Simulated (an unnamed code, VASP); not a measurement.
**HPt4 in VASP and in the unnamed code**

The input INCAR:

```
SYSTEM = HPt4
ALGO = Normal ; DIPOL = 0.5 0.5 0.317
EDIFF = 1E-7 ; ENCUT = 520
GGA = PE ; IDIPOL = 3
ISIF = 2 ; ISMEAR = 0
ISPIN = 2 ; LASPH = .True.
LCHARG = .False. ; LDIPOL = .True.
LMAXMIX = 4 ; LORBIT = 11
LREAL = .False. ; LWAVE = .False.
MAGMOM = 0 0 0 0 1 ; NBANDS = 32
NELM = 150 ; PREC = Accurate
SIGMA = 0.1
```

KPOINTS

```
k-points
0
Gamma
  9 7 1
  0 0 0
```

File POSCAR:

```
HPt4
1.0
    2.8071640675      0.0000000000      0.0000000000
    0.0000000000      3.9699294961      0.0000000000
    0.0000000000      0.0000000000     21.1553936849
Pt H
4 1
Direct
    0.5000000000      0.5000000000      0.1890770770
    0.0000000000      0.0000000000      0.2554233740
    0.5000000000      0.5000000000      0.3268881911
    0.0000000000      0.0000000000      0.3854994999
    0.5000000000      0.5000000000      0.4256783787
```

Input for the unnamed code:

```yaml
crystal:
  lattice:
    - [2.8071640675, 0.0, 0.0]
    - [0.0, 3.9699294961, 0.0]
    - [0.0, 0.0, 21.1553936849]
  atoms:
    - { symbol: Pt, position: [0.5, 0.5, 0.189077077] }
    - { symbol: Pt, position: [0.0, 0.0, 0.255423374] }
    - { symbol: Pt, position: [0.5, 0.5, 0.3268881911] }
    - { symbol: Pt, position: [0.0, 0.0, 0.3854994999] }
    - { symbol: H, position: [0.5, 0.5, 0.4256783787], spin: 1.0 }
basis:
  ecutwfc: 420
kpoints:
  mp_grid: { grid: [9, 7, 1] }
hamiltonian:
  xc: pbe
  pseudopotentials: { kind: paw, paw: { folder: soft_1 } }
scf:
  occupations: { method: gaussian, width: 0.1 }
output:
  forces: true
  eigenvalues: true
  populations: true
magnetization:
  spin_polarized: true
efield:
  axis: 3
  dipole_correction: true
  ramp_width: 0.04
```

Alike in both runs: task single point; functional PBE; k mesh 9 × 7 × 1; occupations gaussian, width 0.1 eV; collinear spin.

|  | VASP | unnamed code |
| --- | --- | --- |
| version | VASP 6.6.1 | unnamed code |
| potentials or method | VASP PAW PBE potentials, release 64 (Pt, H) | scalar-relativistic, plane waves, PAW |
| plane-wave cutoff (eV) | 520 | 420 |
| valence electrons in the cell | 41 | 73 |

VASP gave:

- gap on the k mesh at the Fermi level (eV): none
- rms of the force components (eV/Å): 0.698
- net moment per atom (μB): 0.00

Problem. What did the unnamed code give for the same quantities?

Solution. gap on the k mesh at the Fermi level (eV): none; rms of the force components (eV/Å): 0.700; net moment per atom (μB): 0.00.

Atom by atom the forces differ by 0.009 eV/Å (rms over components). A gap of «none» marks a metal or a gap that the smearing closes. VASP's potentials hold 41 valence electrons a cell and the unnamed code's 73, so a difference there can come from the potentials and not from the codes. The unnamed code's warnings: seeded moment not kept.

Spin-orbit coupling is off throughout.

Time and hardware:

- unnamed code: 141 s of wall time on 1 thread of an Arm Neoverse N1, started by `dft run input.yaml --threads 1 --pin off --max-ram 3072MiB --backend cpu --events-out ev --progress --plain --runs-dir out`.

Each run was timed once on a shared host, so it is rough. A time includes anything else that the run computed. The unnamed code was a development build. These times show the scale of the cost.
